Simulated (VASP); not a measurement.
# SnSe in VASP: single point with LDA

Aim: the single point of SnSe with LDA.

Program: VASP 6.6.1. These are calculated values, not measurements. Logs are shortened: lines on timing, memory, paths and dates and some standing lists are left out, and cuts for length are marked.

## (1) The cell of the first run

The cell holds a slab with vacuum, 4 atoms: a = 4.285 Å, b = 4.285 Å, c = 10.991 Å, α = 90.00°, β = 90.00°, γ = 90.00°.

## (2) Single point, LDA

Input file INCAR:

```
SYSTEM = SnSe
PREC = Accurate
ENCUT = 500
EDIFF = 1E-6
ISMEAR = 0
SIGMA = 0.02
LREAL = .FALSE.
LASPH = .TRUE.
NELM = 120
ALGO = Normal
ISIF = 2
LWAVE = .FALSE.
LCHARG = .FALSE.
GGA = CA
NBANDS = 28
GGA_COMPAT = .FALSE.
```

Input file KPOINTS:

```
Automatic mesh
0
G
  6 6 4
  0 0 0
```

Input file POSCAR:

```
SnSe
1.0
    4.2853274200      0.0000000000      0.0000000000
    0.0000000000      4.2853274200      0.0000000000
    0.0000000000      0.0000000000     10.9906921300
Sn Se
2 2
Direct
    0.5000000000      0.0000000000      0.3797721414
    0.0000000000      0.5000000000      0.6202278586
    0.5000000000      0.0000000000      0.6214796761
    0.0000000000      0.5000000000      0.3785203239
```

Potentials or basis: VASP PAW LDA potentials, release 64 (Sn_d, Se).

Launch:

```
$ cat potpaw_LDA.64/Sn_d/POTCAR potpaw_LDA.64/Se/POTCAR > POTCAR
$ mpirun -np 1 vasp_std > vasp.out
```

OUTCAR:

```text
SYSTEM = SnSe
   PREC = Accurate
   ENCUT = 500
   EDIFF = 1E-6
   ISMEAR = 0
   LREAL = .FALSE.
   LASPH = .TRUE.
   NELM = 120
   ISIF = 2
   GGA = CA

 ion  position               nearest neighbor table
   1  0.500  0.000  0.380-   3 2.66   4 3.03   4 3.03   4 3.03   4 3.03
   2  0.000  0.500  0.620-   4 2.66   3 3.03   3 3.03   3 3.03   3 3.03
   3  0.500  0.000  0.621-   1 2.66   2 3.03   2 3.03   2 3.03   2 3.03
   4  0.000  0.500  0.379-   2 2.66   1 3.03   1 3.03   1 3.03   1 3.03

  LATTYP: Found a simple tetragonal cell.
 ALAT       =     4.2853274200
 C/A-ratio  =     2.5647263448

  Lattice vectors:

 A1 = (   4.2853274200,   0.0000000000,   0.0000000000)
 A2 = (   0.0000000000,   4.2853274200,   0.0000000000)
 A3 = (   0.0000000000,   0.0000000000,  10.9906921300)

Analysis of symmetry for initial positions (statically):
=====================================================================
 Subroutine PRICEL returns:
 Original cell was already a primitive cell.

 Routine SETGRP: Setting up the symmetry group for a
 simple tetragonal supercell.

 Subroutine GETGRP returns: Found 16 space group operations
 (whereof  8 operations were pure point group operations)
 out of a pool of 16 trial point group operations.

The static configuration has the point symmetry D_2d.
 The point group associated with its full space group is D_4h.

Analysis of symmetry for dynamics (positions and initial velocities):
=====================================================================
 Subroutine PRICEL returns:
 Original cell was already a primitive cell.

 Routine SETGRP: Setting up the symmetry group for a
 simple tetragonal supercell.

 Subroutine GETGRP returns: Found 16 space group operations
 (whereof  8 operations were pure point group operations)
 out of a pool of 16 trial point group operations.

The dynamic configuration has the point symmetry D_2d.
 The point group associated with its full space group is D_4h.

 Subroutine INISYM returns: Found 16 space group operations
 (whereof  8 operations are pure point group operations),
 and found     1 'primitive' translations

----------------------------------------------------------------------------------------

                                     Primitive cell

  volume of cell :     201.8334

  direct lattice vectors                    reciprocal lattice vectors
     4.285327420  0.000000000  0.000000000     0.233354398  0.000000000  0.000000000
     0.000000000  4.285327420  0.000000000     0.000000000  0.233354398  0.000000000
     0.000000000  0.000000000 10.990692130     0.000000000  0.000000000  0.090986081

  length of vectors
     4.285327420  4.285327420 10.990692130     0.233354398  0.233354398  0.090986081

  position of ions in fractional coordinates (direct lattice)
     0.500000000  0.000000000  0.379772141
     0.000000000  0.500000000  0.620227859
     0.500000000  0.000000000  0.621479676
     0.000000000  0.500000000  0.378520324

  ion indices of the primitive-cell ions
   primitive index   ion index
                 1           1
                 2           2
                 3           3
                 4           4

----------------------------------------------------------------------------------------

 KPOINTS: Automatic mesh

Automatic generation of k-mesh.
 Grid dimensions read from file:
 generate k-points for:    6    6    4

 Generating k-lattice:

  Cartesian coordinates                     Fractional coordinates (reciprocal lattice)
     0.038892400  0.000000000  0.000000000     0.166666667  0.000000000  0.000000000
     0.000000000  0.038892400  0.000000000     0.000000000  0.166666667  0.000000000
     0.000000000  0.000000000  0.022746520     0.000000000  0.000000000  0.250000000

  Length of vectors
     0.038892400  0.038892400  0.022746520

  Shift w.r.t. Gamma in fractional coordinates (k-lattice)
     0.000000000  0.000000000  0.000000000

 Subroutine IBZKPT returns following result:
 ===========================================

 Found     30 irreducible k-points:

 Following reciprocal coordinates:
            Coordinates               Weight
  0.000000  0.000000  0.000000      1.000000
  0.166667  0.000000  0.000000      4.000000
  0.333333  0.000000  0.000000      4.000000
  0.500000  0.000000  0.000000      2.000000
  0.166667  0.166667  0.000000      4.000000
  0.333333  0.166667  0.000000      8.000000
[... 16 lines left out ...]
  0.333333  0.000000  0.500000      4.000000
  0.500000  0.000000  0.500000      2.000000
 [... further k-points ...]
   k-points           NKPTS =     30   k-points in BZ     NKDIM =     30   number of bands    NBANDS=     28
   number of dos      NEDOS =    301   number of ions     NIONS =      4
   total plane-waves  NPLWV =  81920
   dimension x,y,z NGX =    32 NGY =   32 NGZ =   80
   dimension x,y,z NGXF=    64 NGYF=   64 NGZF=  160
   ions per type =               2   2
   NGX,Y,Z   is equivalent  to a cutoff of  12.41, 12.41, 12.10 a.u.
   NGXF,Y,Z  is equivalent  to a cutoff of  24.83, 24.83, 24.20 a.u.
 SYSTEM =  SnSe
   PREC   = accura    normal or accurate (medium, high low for compatibility)
   ISTART =      0    job   : 0-new  1-cont  2-samecut
   ICHARG =      2    charge: 1-file 2-atom 10-const
   ISPIN  =      1    spin polarized calculation?
   LNONCOLLINEAR =      F non collinear calculations
   LSORBIT =      F    spin-orbit coupling
   LASPH  =      T    aspherical Exc in radial PAW
   ENCUT  =  500.0 eV  36.75 Ry    6.06 a.u.   7.81  7.81 20.04*2*pi/ulx,y,z
   NELM   =    120;   NELMIN=  2; NELMDL= -5     # of ELM steps
   EDIFF  = 0.1E-05   stopping-criterion for ELM
   LREAL  =      F    real-space projection
   EDIFFG = 0.1E-04   stopping-criterion for IOM
   NSW    =      0    number of steps for IOM
   IBRION =     -1    ionic relax: 0-MD 1-quasi-New 2-CG
   NFREE  =      0    steps in history (QN), initial steepest desc. (CG)
   ISIF   =      2    stress and relaxation
   ISYM   =      2    0-nonsym 1-usesym 2-fastsym
   POTIM  = 0.5000    time-step for ionic-motion
   TEBEG  =    0.0;   TEEND  =   0.0 temperature during run
   PSTRESS=    0.0 pullay stress
   NELECT =      40.0000    total number of electrons
   NUPDOWN=      -1.0000    fix difference up-down
   EMIN   =  10.00;   EMAX   =-10.00  energy-range for DOS
   EFERMI =   0.00;   METHOD = LEGACY
   ISMEAR =     0;   SIGMA  =   0.02  broadening in eV -4-tet -1-fermi 0-gaus
   EFERMI_NEDOS =   21; number of points for ismear=-14 and -15
   IALGO  =     38    algorithm
   IMIX   =      4    mixing-type and parameters
     AMIX     =   0.40;   BMIX     =  1.00
     AMIX_MAG =   1.60;   BMIX_MAG =  1.00
  volume/ion in A,a.u.               =      50.46       340.51
  Fermi-wavevector in a.u.,A,eV,Ry     =   0.954473  1.803693 12.395171  0.911019
  Thomas-Fermi vector in A             =   2.083223
   LORBIT       =      0    0 simple, 1 ext, 2 COOP (PROOUT), +10 PAW based schemes
   GGA     = CA    functional components
   LHFCALC =     F    Hartree Fock is set to
   AEXX    =    0.0000 exact exchange contribution
   IVDW    =     0    specifies the selected vdW correction
   LEPSILON=     F    determine dielectric tensor
   LRPA    =     F    only Hartree local field effects (RPA)
 non-spin polarized calculation
 Gauss-broadening in eV      SIGMA  =   0.02
  energy-cutoff  :      500.00
  volume of cell :      201.83
 maximum number of plane-waves:      5150
 NGX is ok and might be reduce to    32

 number of electron      40.0000015 magnetization

 Free energy of the ion-electron system (eV)
  ---------------------------------------------------
  ext. energy  EPLUGINS =         0.00000000
  ---------------------------------------------------
  free energy    TOTEN  =       -18.44888839 eV

  energy without entropy =      -18.44888839  energy(sigma->0) =      -18.44888839

 E-fermi :   0.5643     XC(G=0):  -6.2092

 val. band max:        0.4234615729   @ k =   0.3333   0.0000   0.5000
 cond. band min:       1.8755679218   @ k =   0.3333   0.0000   0.5000
 fundamental gap:      1.4521063489
 Fermi energy:         0.5643127610

 k-point     1 :       0.0000    0.0000    0.0000
  band No.  band energies     occupation
      1     -20.5734      2.00000
      2     -20.5698      2.00000
      3     -20.5657      2.00000
      4     -20.5617      2.00000
      5     -20.5550      2.00000
      6     -20.5377      2.00000
[... 20 lines left out ...]
     27       5.9406      0.00000
     28       5.9415      0.00000

 k-point     2 :       0.1667    0.0000    0.0000
  band No.  band energies     occupation
      1     -20.5700      2.00000
      2     -20.5672      2.00000
      3     -20.5662      2.00000
      4     -20.5600      2.00000
      5     -20.5584      2.00000
      6     -20.5383      2.00000
[... 20 lines left out ...]
     27       5.5648      0.00000
     28       5.6472      0.00000

 k-point     3 :       0.3333    0.0000    0.0000
  band No.  band energies     occupation
      1     -20.5698      2.00000
      2     -20.5651      2.00000
      3     -20.5646      2.00000
      4     -20.5579      2.00000
      5     -20.5558      2.00000
      6     -20.5406      2.00000
[... 20 lines left out ...]
     27       5.4183      0.00000
     28       6.9498      0.00000

 k-point     4 :       0.5000    0.0000    0.0000
  band No.  band energies     occupation
      1     -20.5697      2.00000
      2     -20.5697      2.00000
      3     -20.5597      2.00000
      4     -20.5597      2.00000
      5     -20.5460      2.00000
      6     -20.5460      2.00000
[... 20 lines left out ...]
     27       6.3053      0.00000
     28       6.3053      0.00000

 k-point     5 :       0.1667    0.1667    0.0000
  band No.  band energies     occupation
      1     -20.5695      2.00000
      2     -20.5692      2.00000
      3     -20.5641      2.00000
      4     -20.5579      2.00000
      5     -20.5579      2.00000
      6     -20.5387      2.00000
[... 20 lines left out ...]
     27       5.3584      0.00000
     28       6.6002      0.00000

 k-point     6 :       0.3333    0.1667    0.0000
  band No.  band energies     occupation
      1     -20.5738      2.00000
      2     -20.5726      2.00000
      3     -20.5589      2.00000
      4     -20.5550      2.00000
      5     -20.5516      2.00000
      6     -20.5400      2.00000
[... 463 lines left out ...]
      5     -20.5550      2.00000
      6     -20.5377      2.00000
[... 20 lines left out ...]
     27       5.9406      0.00000
     28       5.9407      0.00000

 k-point    22 :       0.1667    0.0000    0.5000
  band No.  band energies     occupation
      1     -20.5700      2.00000
      2     -20.5672      2.00000
      3     -20.5662      2.00000
      4     -20.5600      2.00000
      5     -20.5584      2.00000
      6     -20.5383      2.00000
[... 20 lines left out ...]
     27       5.6423      0.00000
     28       5.7068      0.00000

 k-point    23 :       0.3333    0.0000    0.5000
  band No.  band energies     occupation
      1     -20.5698      2.00000
      2     -20.5651      2.00000
      3     -20.5646      2.00000
      4     -20.5579      2.00000
      5     -20.5558      2.00000
      6     -20.5406      2.00000
[... 20 lines left out ...]
     27       6.1237      0.00000
     28       6.7093      0.00000

 k-point    24 :       0.5000    0.0000    0.5000
  band No.  band energies     occupation
      1     -20.5697      2.00000
      2     -20.5697      2.00000
      3     -20.5597      2.00000
      4     -20.5597      2.00000
      5     -20.5460      2.00000
      6     -20.5460      2.00000
[... 20 lines left out ...]
     27       6.8178      0.00000
     28       6.8178      0.00000

 [... further k-points ...]

------------------------ aborting loop because EDIFF is reached ----------------------------------------

  FORCE on cell =-STRESS in cart. coord.  units (eV):
  Direction    XX          YY          ZZ          XY          YZ          ZX
  --------------------------------------------------------------------------------------
  -------------------------------------------------------------------------------------
  Total       -1.9748237     -1.9748237      0.1184443      0.0000000      0.0000000      0.0000000
  in kB      -15.6763827    -15.6763827      0.9402250      0.0000000      0.0000000      0.0000000
  external PRESSURE =     -10.1375135 kB  Pullay stress =       0.0000000 kB

 VOLUME and BASIS-vectors are now :
 -----------------------------------------------------------------------------
  energy-cutoff  :      500.00
  volume of cell :      201.83
      direct lattice vectors                 reciprocal lattice vectors
     4.285327420  0.000000000  0.000000000     0.233354398  0.000000000  0.000000000
     0.000000000  4.285327420  0.000000000     0.000000000  0.233354398  0.000000000
     0.000000000  0.000000000 10.990692130     0.000000000  0.000000000  0.090986081

 POSITION                                       TOTAL-FORCE (eV/Angst)
 -----------------------------------------------------------------------------------
      2.14266      0.00000      4.17396         0.000000      0.000000     -0.029828
      0.00000      2.14266      6.81673         0.000000      0.000000      0.029828
      2.14266      0.00000      6.83049         0.000000      0.000000      0.026027
      0.00000      2.14266      4.16020        -0.000000      0.000000     -0.026027
 -----------------------------------------------------------------------------------
    total drift:                                0.000000      0.000000      0.000000

  FREE ENERGIE OF THE ION-ELECTRON SYSTEM (eV)
  ---------------------------------------------------
  free  energy   TOTEN  =       -18.4488883887 eV

  energy  without entropy=      -18.4488883887  energy(sigma->0) =      -18.44888839
```

Wall time 1.9 min (1 thread of Intel Xeon 8481C, shared host); peak memory 0.31 GiB.

Results:

```
Free energy            : -18.4489 eV
Largest force          : 0.030 eV/Å
Band gap on the k mesh : 1.45 eV
```

Forces on the atoms (eV/Å):
```
Sn   0.000  0.000 -0.030
Sn   0.000  0.000  0.030
Se   0.000  0.000  0.026
Se   0.000  0.000 -0.026
```

Caveat: there is no dipole correction, which matters where the two faces differ; spin-orbit coupling is left out, which moves the levels of the heavy elements.
